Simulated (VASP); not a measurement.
Write the native input for VASP 6.6.1 that does the following.

| Quantity | Value |
| --- | --- |
| Task | single point |
| Functional | PBEsol |
| Potentials or basis | VASP PAW PBE potentials, release 64 (Tl_d) |
| Cutoff | 500 eV |
| k mesh | 6 × 6 × 3 |
| Occupations | fermi-dirac, width 0.1 eV |
| Spin | no spin polarisation |
| Dipole correction | no |
| Further INCAR settings | ALGO = Normal; EDIFF = 1e-06; NBANDS = 20 |

The structure of Tl lies in POSCAR:

```
Tl
1.0
    3.4990621563      0.0000000000      0.0000000000
   -1.7495310782      3.0302767168      0.0000000000
    0.0000000000      0.0000000000      5.4020601807
Tl
2
Direct
    0.3333333333      0.6666666667      0.2500000000
    0.6666666667      0.3333333333      0.7500000000
```

The input as run:

INCAR

```
SYSTEM = Tl
PREC = Accurate
ENCUT = 500
EDIFF = 1E-6
ISMEAR = -1
SIGMA = 0.1
LREAL = .FALSE.
LASPH = .TRUE.
NELM = 120
ALGO = Normal
ISIF = 2
LWAVE = .FALSE.
LCHARG = .FALSE.
GGA = PS
NBANDS = 20
GGA_COMPAT = .FALSE.
```

KPOINTS

```
regular mesh
0
G
  6 6 3
  0 0 0
```

Potentials or basis: VASP PAW PBE potentials, release 64 (Tl_d).

Launch:

```console
$ cat potpaw_PBE.64/Tl_d/POTCAR > POTCAR
$ mpirun -np 1 vasp_std > vasp.out
```

It gave:

```
Pressure               : -0.1 GPa
Band gap on the k mesh : zero (bands 13 and 14 overlap by 2.69 eV)
```

Caveat: the k points lie up to 0.39 Å⁻¹ apart, too coarse for converged energies and pressures of a metal; the PAW data sets were made with another functional, which shifts forces and pressure a little; spin-orbit coupling is left out, which moves the levels of the heavy elements.

It took 15 s on 1 thread of Intel(R) Xeon(R) Processor (Emerald Rapids), on a shared host, peak memory 0.17 GiB.
